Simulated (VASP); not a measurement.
Input of a VASP 6.6.1 run:

File INCAR:

```
PREC = Accurate
ENCUT = 520
EDIFF = 1E-8
ISMEAR = -1
SIGMA = 0.05
LREAL = F
LASPH = T
NELM = 120
ALGO = Normal
ISIF = 2
LWAVE = F
LCHARG = F
GGA = PS
LEFG = T
NBANDS = 10
GGA_COMPAT = F
```

File KPOINTS:

```
regular mesh
0
Gamma
  14 14 14
```

File POSCAR:

```
Os
1.0
    0.0194500000      1.9547250000      1.9547250000
    1.9547250000      0.0194500000      1.9547250000
    1.9547250000      1.9547250000      0.0194500000
Os
1
Direct
    0.0000000000      0.0000000000      0.0000000000
```

Potentials or basis: VASP PAW PBE potentials, release 64 (Os).

The run is started by

```console
$ cat potpaw_PBE.64/Os/POTCAR > POTCAR
$ mpirun -np 1 vasp_std > vasp.out
```

(1) What does it give for the band gap on the k mesh?

(2) Estimate the pressure.

## Answers

(1) zero (bands 4 and 5 overlap by 3.41 eV).

(2) -19.8 GPa.

Caveat: the cell differs from its parent crystal (equal xy, yz and zx shear strains of +1 %); the cell stands under tension; without QUAD_EFG the Cq values of the log hold for a quadrupole moment of 1 mb, not for the nuclei; the PAW data sets were made with another functional, which shifts forces and pressure a little; spin-orbit coupling is left out, which moves the levels of the heavy elements.

Run time: the VASP run behind this took 26 s (wall time) on one MPI rank of Intel Xeon 8481C. The host was shared, so the time is rough.
